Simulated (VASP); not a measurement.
# ScCr: single point with RPBE

Crystal: ScCr.

```
CELL_PARAMETERS angstrom
1.63971 2.84006 0.00000
-1.63971 2.84006 0.00000
0.00000 0.00000 3.20257
ATOMIC_POSITIONS crystal
Sc 0.00000 0.00000 0.00000
Cr 0.66667 0.66666 0.50000
```

```
Program             : VASP 6.6.1
Task                : single point
Functional          : RPBE
Potentials or basis : VASP PAW PBE potentials, release 64 (Sc_sv, Cr_pv)
Cutoff              : 500 eV
k mesh              : 6 × 6 × 6
Occupations         : tetrahedron
Spin                : no spin polarisation
```

```
Pressure               : 26.0 GPa
Band gap on the k mesh : zero (an odd number of electrons rules out a gap without spin polarisation)
```

Stress tensor (GPa, compression positive):
```
15.78 -0.01  0.00
-0.01 15.77  0.00
 0.00  0.00 46.35
```

Levels at points of the mesh, in eV from the Fermi level:
```csv
k point,band 9,band 10,band 11,band 12,band 13,band 14
"(0.00, 0.00, 0.00)",-2.86,-0.26,-0.26,0.18,0.18,2.52
"(0.50, 0.00, 0.00)",-2.36,-1.30,-0.46,-0.30,0.93,2.34
"(0.00, 0.50, 0.00)",-2.36,-1.30,-0.46,-0.30,0.93,2.34
"(0.00, 0.00, 0.50)",-2.13,-1.18,-1.18,-0.99,-0.99,2.05
"(0.50, 0.00, 0.50)",-1.77,0.04,0.58,0.60,1.10,1.46
"(0.00, 0.50, 0.50)",-1.77,0.04,0.58,0.60,1.10,1.46
```

It took 16 s on 1 thread of Intel Xeon 8481C, with other jobs on the host, peak memory 0.16 GiB.

Caveat: the k points lie up to 0.37 Å⁻¹ apart, too coarse for converged energies and pressures of a metal; the PAW data sets were made with another functional, which shifts forces and pressure a little; the run has no spin polarisation; tetrahedron occupations give inexact forces and stress in metals. Spin polarisation is off, so any magnetic state and its effect on volume and gap are missing.
